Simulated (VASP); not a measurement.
# WC (P6_3/mmc) in VASP: notebook

The runs below take WC through single point, with PBE.

All numbers are computed with VASP 6.6.1; they aren't measurements. Logs are shortened: lines on timing, memory, paths and dates and some standing lists are left out, and cuts for length are marked.

**1. The cell of the first run**

It takes space group P6_3/mmc (No. 194, hexagonal). The conventional cell has a = 2.948 Å, b = 2.948 Å, c = 5.493 Å, α = 90.00°, β = 90.00°, γ = 120.00°. W (site symmetry -6m2) has 6 C at 2.19 Å and 6 W at 2.95 Å within 3.0 Å. Within 3.0 Å of C (site symmetry -3m) lie 6 W at 2.19 Å and 8 C at 2.75 to 2.95 Å.

The cell was generated, and may not be a known phase.

**2. Single point, PBE**

Input file INCAR:

```
PREC = Accurate
ENCUT = 1300
EDIFF = 1E-6
ISMEAR = 0
SIGMA = 0.2
LREAL = False
LASPH = True
NELM = 120
ALGO = Normal
ISIF = 2
LWAVE = False
LCHARG = False
GGA = PE
NBANDS = 26
GGA_COMPAT = False
```

Input file KPOINTS:

```
regular mesh
0
Gamma
  6 6 4
```

Input file POSCAR:

```
WC
1.0
    2.9477306221      0.0000000000      0.0000000000
   -1.4738653111      2.5528096023      0.0000000000
    0.0000000000      0.0000000000      5.4933170941
W C
2 2
Direct
    0.3333333333      0.6666666667      0.2500000000
    0.6666666667      0.3333333333      0.7500000000
    0.0000000000      0.0000000000      0.0000000000
    0.0000000000      0.0000000000      0.5000000000
```

Potentials or basis: VASP PAW PBE potentials, release 64 (W_sv, C_h).

The run is started by

```console
$ cat potpaw_PBE.64/W_sv/POTCAR potpaw_PBE.64/C_h/POTCAR > POTCAR
$ mpirun -np 1 vasp_std > vasp.out
```

OUTCAR:

```text
PREC = Accurate
   ENCUT = 1300
   EDIFF = 1E-6
   ISMEAR = 0
   LREAL = False
   LASPH = True
   NELM = 120
   ISIF = 2
   GGA = PE

 ion  position               nearest neighbor table
   1  0.333  0.667  0.250-   3 2.19   4 2.19   3 2.19   4 2.19   3 2.19   4 2.19   2 3.23   2 3.23
                             2 3.23   2 3.23   2 3.23   2 3.23
   2  0.667  0.333  0.750-   3 2.19   4 2.19   3 2.19   4 2.19   3 2.19   4 2.19   1 3.23   1 3.23
                             1 3.23   1 3.23   1 3.23   1 3.23
   3  0.000  0.000  0.000-   1 2.19   2 2.19   2 2.19   1 2.19   2 2.19   1 2.19
   4  0.000  0.000  0.500-   1 2.19   2 2.19   2 2.19   1 2.19   2 2.19   1 2.19

  LATTYP: Found a hexagonal cell.
 ALAT       =     2.9477306221
 C/A-ratio  =     1.8635750000

  Lattice vectors:

 A1 = (   2.9477306221,   0.0000000000,   0.0000000000)
 A2 = (  -1.4738653111,   2.5528096023,   0.0000000000)
 A3 = (   0.0000000000,   0.0000000000,   5.4933170941)

Analysis of symmetry for initial positions (statically):
=====================================================================
 Subroutine PRICEL returns:
 Original cell was already a primitive cell.

 Routine SETGRP: Setting up the symmetry group for a
 hexagonal supercell.

 Subroutine GETGRP returns: Found 24 space group operations
 (whereof 12 operations were pure point group operations)
 out of a pool of 24 trial point group operations.

The static configuration has the point symmetry D_3d.
 The point group associated with its full space group is D_6h.

Analysis of symmetry for dynamics (positions and initial velocities):
=====================================================================
 Subroutine PRICEL returns:
 Original cell was already a primitive cell.

 Routine SETGRP: Setting up the symmetry group for a
 hexagonal supercell.

 Subroutine GETGRP returns: Found 24 space group operations
 (whereof 12 operations were pure point group operations)
 out of a pool of 24 trial point group operations.

The dynamic configuration has the point symmetry D_3d.
 The point group associated with its full space group is D_6h.

 Subroutine INISYM returns: Found 24 space group operations
 (whereof 12 operations are pure point group operations),
 and found     1 'primitive' translations

----------------------------------------------------------------------------------------

                                     Primitive cell

  volume of cell :      41.3372

  direct lattice vectors                    reciprocal lattice vectors
     2.947730622  0.000000000  0.000000000     0.339244025  0.195862629  0.000000000
    -1.473865311  2.552809602  0.000000000     0.000000000  0.391725258  0.000000000
     0.000000000  0.000000000  5.493317094     0.000000000  0.000000000  0.182039373

  length of vectors
     2.947730622  2.947730622  5.493317094     0.391725258  0.391725258  0.182039373

  position of ions in fractional coordinates (direct lattice)
     0.333333333  0.666666667  0.250000000
     0.666666667  0.333333333  0.750000000
     0.000000000  0.000000000  0.000000000
     0.000000000  0.000000000  0.500000000

  ion indices of the primitive-cell ions
   primitive index   ion index
                 1           1
                 2           2
                 3           3
                 4           4

----------------------------------------------------------------------------------------

 KPOINTS: regular mesh

Automatic generation of k-mesh.
 Grid dimensions read from file:
 generate k-points for:    6    6    4

 Generating k-lattice:

  Cartesian coordinates                     Fractional coordinates (reciprocal lattice)
     0.056540671  0.032643771  0.000000000     0.166666667  0.000000000  0.000000000
     0.000000000  0.065287543  0.000000000     0.000000000  0.166666667  0.000000000
     0.000000000  0.000000000  0.045509843     0.000000000  0.000000000  0.250000000

  Length of vectors
     0.065287543  0.065287543  0.045509843

  Shift w.r.t. Gamma in fractional coordinates (k-lattice)
     0.000000000  0.000000000  0.000000000

 Subroutine IBZKPT returns following result:
 ===========================================

 Found     21 irreducible k-points:

 Following reciprocal coordinates:
            Coordinates               Weight
  0.000000  0.000000  0.000000      1.000000
  0.166667 -0.000000  0.000000      6.000000
  0.333333  0.000000  0.000000      6.000000
  0.500000 -0.000000  0.000000      3.000000
  0.166667  0.166667  0.000000      6.000000
  0.333333  0.166667  0.000000     12.000000
[... 13 lines left out ...]
  0.333333  0.166667  0.500000     12.000000
  0.333333  0.333333  0.500000      2.000000
   k-points           NKPTS =     21   k-points in BZ     NKDIM =     21   number of bands    NBANDS=     26
   number of dos      NEDOS =    301   number of ions     NIONS =      4
   total plane-waves  NPLWV =  90720
   dimension x,y,z NGX =    36 NGY =   36 NGZ =   70
   dimension x,y,z NGXF=    72 NGYF=   72 NGZF=  140
   ions per type =               2   2
   NGX,Y,Z   is equivalent  to a cutoff of  20.30, 20.30, 21.18 a.u.
   NGXF,Y,Z  is equivalent  to a cutoff of  40.61, 40.61, 42.37 a.u.
 SYSTEM =  unknown system
   PREC   = accura    normal or accurate (medium, high low for compatibility)
   ISTART =      0    job   : 0-new  1-cont  2-samecut
   ICHARG =      2    charge: 1-file 2-atom 10-const
   ISPIN  =      1    spin polarized calculation?
   LNONCOLLINEAR =      F non collinear calculations
   LSORBIT =      F    spin-orbit coupling
   LASPH  =      T    aspherical Exc in radial PAW
   ENCUT  = 1300.0 eV  95.55 Ry    9.77 a.u.   8.67  8.67 16.15*2*pi/ulx,y,z
   NELM   =    120;   NELMIN=  2; NELMDL= -5     # of ELM steps
   EDIFF  = 0.1E-05   stopping-criterion for ELM
   LREAL  =      F    real-space projection
[... 7 lines left out ...]
   TEBEG  =    0.0;   TEEND  =   0.0 temperature during run
   PSTRESS=    0.0 pullay stress
   NELECT =      36.0000    total number of electrons
   NUPDOWN=      -1.0000    fix difference up-down
   EMIN   =  10.00;   EMAX   =-10.00  energy-range for DOS
   EFERMI =   0.00;   METHOD = LEGACY
   ISMEAR =     0;   SIGMA  =   0.20  broadening in eV -4-tet -1-fermi 0-gaus
   EFERMI_NEDOS =   21; number of points for ismear=-14 and -15
   IALGO  =     38    algorithm
   IMIX   =      4    mixing-type and parameters
     AMIX     =   0.40;   BMIX     =  1.00
     AMIX_MAG =   1.60;   BMIX_MAG =  1.00
  volume/ion in A,a.u.               =      10.33        69.74
  Fermi-wavevector in a.u.,A,eV,Ry     =   1.563371  2.954343 33.254390  2.444129
  Thomas-Fermi vector in A             =   2.666152
   LORBIT       =      0    0 simple, 1 ext, 2 COOP (PROOUT), +10 PAW based schemes
   GGA     = PE    functional components
   LHFCALC =     F    Hartree Fock is set to
   AEXX    =    0.0000 exact exchange contribution
   IVDW    =     0    specifies the selected vdW correction
   LEPSILON=     F    determine dielectric tensor
   LRPA    =     F    only Hartree local field effects (RPA)
 non-spin polarized calculation
 Gauss-broadening in eV      SIGMA  =   0.20
  energy-cutoff  :     1300.00
  volume of cell :       41.34
 maximum number of plane-waves:      4415
 NGX is ok and might be reduce to    36

 number of electron      36.0000001 magnetization

 Free energy of the ion-electron system (eV)
  ---------------------------------------------------
  ext. energy  EPLUGINS =         0.00000000
  ---------------------------------------------------
  free energy    TOTEN  =       -44.05128209 eV

  energy without entropy =      -44.03279985  energy(sigma->0) =      -44.04204097

 E-fermi :  12.1804     XC(G=0): -13.8668

 val. band max:       12.0194812408   @ k =   0.0000   0.0000   0.0000
 cond. band min:      12.1820577958   @ k =   0.3333   0.1667   0.0000
 fundamental gap:      0.1625765549
 Fermi energy:        12.1803901097

 k-point     1 :       0.0000    0.0000    0.0000
  band No.  band energies     occupation
      1     -62.4519      2.00000
      2     -62.4308      2.00000
      3     -27.0554      2.00000
      4     -26.6096      2.00000
      5     -26.3450      2.00000
      6     -26.3450      2.00000
[... 18 lines left out ...]
     25      17.8995      0.00000
     26      18.2570      0.00000

 k-point     2 :       0.1667   -0.0000    0.0000
  band No.  band energies     occupation
      1     -62.4387      2.00000
      2     -62.4201      2.00000
      3     -26.9986      2.00000
      4     -26.6054      2.00000
      5     -26.5315      2.00000
      6     -26.4935      2.00000
[... 18 lines left out ...]
     25      17.3998      0.00000
     26      18.7241      0.00000

 k-point     3 :       0.3333    0.0000    0.0000
  band No.  band energies     occupation
      1     -62.4115      2.00000
      2     -62.3992      2.00000
      3     -26.8916      2.00000
      4     -26.8684      2.00000
      5     -26.8337      2.00000
      6     -26.6125      2.00000
[... 18 lines left out ...]
     25      18.7544      0.00000
     26      20.1215      0.00000

 k-point     4 :       0.5000   -0.0000    0.0000
  band No.  band energies     occupation
      1     -62.3969      2.00000
      2     -62.3898      2.00000
      3     -27.0651      2.00000
      4     -26.9976      2.00000
      5     -26.7811      2.00000
      6     -26.6377      2.00000
[... 18 lines left out ...]
     25      19.2574      0.00000
     26      20.9784      0.00000

 k-point     5 :       0.1667    0.1667    0.0000
  band No.  band energies     occupation
      1     -62.4185      2.00000
      2     -62.4043      2.00000
      3     -26.9043      2.00000
      4     -26.7509      2.00000
      5     -26.7411      2.00000
      6     -26.6076      2.00000
[... 18 lines left out ...]
     25      17.1831      0.00000
     26      19.3018      0.00000

 k-point     6 :       0.3333    0.1667    0.0000
  band No.  band energies     occupation
      1     -62.3968      2.00000
      2     -62.3898      2.00000
      3     -26.9753      2.00000
      4     -26.9157      2.00000
      5     -26.7827      2.00000
      6     -26.6362      2.00000
[... 340 lines left out ...]
 k-point    18 :       0.5000   -0.0000    0.5000
  band No.  band energies     occupation
      1     -62.3933      2.00000
      2     -62.3933      2.00000
      3     -27.0600      2.00000
      4     -27.0600      2.00000
      5     -26.6794      2.00000
      6     -26.6794      2.00000
[... 18 lines left out ...]
     25      18.2362      0.00000
     26      18.2362      0.00000

 k-point    19 :       0.1667    0.1667    0.5000
  band No.  band energies     occupation
      1     -62.4114      2.00000
      2     -62.4114      2.00000
      3     -26.8307      2.00000
      4     -26.8307      2.00000
      5     -26.6719      2.00000
      6     -26.6719      2.00000
[... 18 lines left out ...]
     25      18.6984      0.00000
     26      18.6984      0.00000

 k-point    20 :       0.3333    0.1667    0.5000
  band No.  band energies     occupation
      1     -62.3933      2.00000
      2     -62.3933      2.00000
      3     -26.9755      2.00000
      4     -26.9755      2.00000
      5     -26.6948      2.00000
      6     -26.6948      2.00000
[... 18 lines left out ...]
     25      18.1604      0.00000
     26      18.1604      0.00000

 k-point    21 :       0.3333    0.3333    0.5000
  band No.  band energies     occupation
      1     -62.3873      2.00000
      2     -62.3873      2.00000
      3     -26.8627      2.00000
      4     -26.8627      2.00000
      5     -26.8467      2.00000
      6     -26.8467      2.00000
[... 18 lines left out ...]
     25      19.3246      0.00000
     26      19.3246      0.00000

------------------------ aborting loop because EDIFF is reached ----------------------------------------

  FORCE on cell =-STRESS in cart. coord.  units (eV):
  Direction    XX          YY          ZZ          XY          YZ          ZX
  --------------------------------------------------------------------------------------
  -------------------------------------------------------------------------------------
  Total        0.2184004      0.2184004      0.4746193     -0.0000000      0.0000000      0.0000000
  in kB        8.4649253      8.4649253     18.3956481     -0.0000000      0.0000000      0.0000000
  external PRESSURE =      11.7751662 kB  Pullay stress =       0.0000000 kB

 VOLUME and BASIS-vectors are now :
 -----------------------------------------------------------------------------
  energy-cutoff  :     1300.00
  volume of cell :       41.34
      direct lattice vectors                 reciprocal lattice vectors
     2.947730622  0.000000000  0.000000000     0.339244025  0.195862629  0.000000000
    -1.473865311  2.552809602  0.000000000     0.000000000  0.391725258  0.000000000
     0.000000000  0.000000000  5.493317094     0.000000000  0.000000000  0.182039373

 POSITION                                       TOTAL-FORCE (eV/Angst)
 -----------------------------------------------------------------------------------
     -0.00000      1.70187      1.37333         0.000000      0.000000      0.000000
      1.47387      0.85094      4.11999        -0.000000     -0.000000      0.000000
      0.00000      0.00000      0.00000        -0.000000      0.000000      0.000000
      0.00000      0.00000      2.74666        -0.000000      0.000000      0.000000
 -----------------------------------------------------------------------------------
    total drift:                                0.000000     -0.000000      0.000000

  FREE ENERGIE OF THE ION-ELECTRON SYSTEM (eV)
  ---------------------------------------------------
  free  energy   TOTEN  =       -44.0512820850 eV

  energy  without entropy=      -44.0327998474  energy(sigma->0) =      -44.04204097
```

Wall time 2.6 min (1 thread of AMD EPYC, shared host); peak memory 0.29 GiB.

What came out:

```yaml
Free_energy: -44.0513 eV
Pressure: 1.2 GPa
Band_gap_on_the_k_mesh: zero (bands 18 and 19 overlap by 1.41 eV)
```

Stress tensor (GPa, compression positive):
```
0.85 0.00 0.00
0.00 0.85 0.00
0.00 0.00 1.84
```

Caveat: the k points lie up to 0.41 Å⁻¹ apart, too coarse for converged energies and pressures of a metal; spin-orbit coupling is left out, which moves the levels of the heavy elements.

**3. Single point, PBE**

Input file INCAR:

```
ALGO     = Normal         # electronic algorithm
EDIFF    = 1E-6           # SCF threshold, eV
ENCUT    = 1300           # plane-wave cutoff, eV
GGA      = PE             # functional
GGA_COMPAT= F            
ISIF     = 2              # what is computed and relaxed
ISMEAR   = 0              # smearing method
LASPH    = T              # aspherical terms in the spheres
LCHARG   = F              # write CHGCAR
LREAL    = F              # projectors in reciprocal space
LWAVE    = F              # write WAVECAR
NBANDS   = 26             # bands
NELM     = 120            # most SCF steps
PREC     = Accurate       # precision mode
SIGMA    = 0.1            # smearing width, eV
```

Input file KPOINTS:

```
k-points
0
Gamma
  6 6 4
```

POSCAR is that of step 2.

Potentials or basis: VASP PAW PBE potentials, release 64 (W_sv, C_h).

The run is started by

```console
$ cat potpaw_PBE.64/W_sv/POTCAR potpaw_PBE.64/C_h/POTCAR > POTCAR
$ mpirun -np 1 vasp_std > vasp.out
```

It took 100 s on 1 thread of AMD EPYC 7R43 (Zen 3), shared host; peak memory 0.29 GiB.

Results (log left out):

```
Free energy            : -44.0437 eV
Pressure               : 1.2 GPa
Band gap on the k mesh : zero (bands 18 and 19 overlap by 1.41 eV)
```

Stress tensor (GPa, compression positive):
```
0.77 0.00 0.00
0.00 0.77 0.00
0.00 0.00 1.91
```

Levels at points of the mesh, in eV from the Fermi level:
```tsv
k point	band 14	band 15	band 16	band 17	band 18	band 19	band 20	band 21	band 22	band 23
(0.00, 0.00, 0.00)	-3.30	-2.27	-2.27	-1.42	-1.42	-0.16	0.01	0.01	1.58	5.25
(0.50, 0.00, 0.00)	-5.19	-4.29	-1.60	-1.41	0.85	1.60	3.06	3.38	3.44	3.72
(0.00, 0.00, 0.50)	-3.84	-3.84	-3.84	0.65	0.65	0.65	0.65	1.32	1.32	4.43
(0.50, 0.00, 0.50)	-6.22	-3.85	-3.85	-0.87	-0.87	3.00	3.00	3.90	3.90	5.61
```

Caveat: the k points lie up to 0.41 Å⁻¹ apart, too coarse for converged energies and pressures of a metal; spin-orbit coupling is left out, which moves the levels of the heavy elements.

The gap in the log of VASP goes by the Fermi energy; the results here count the filled bands.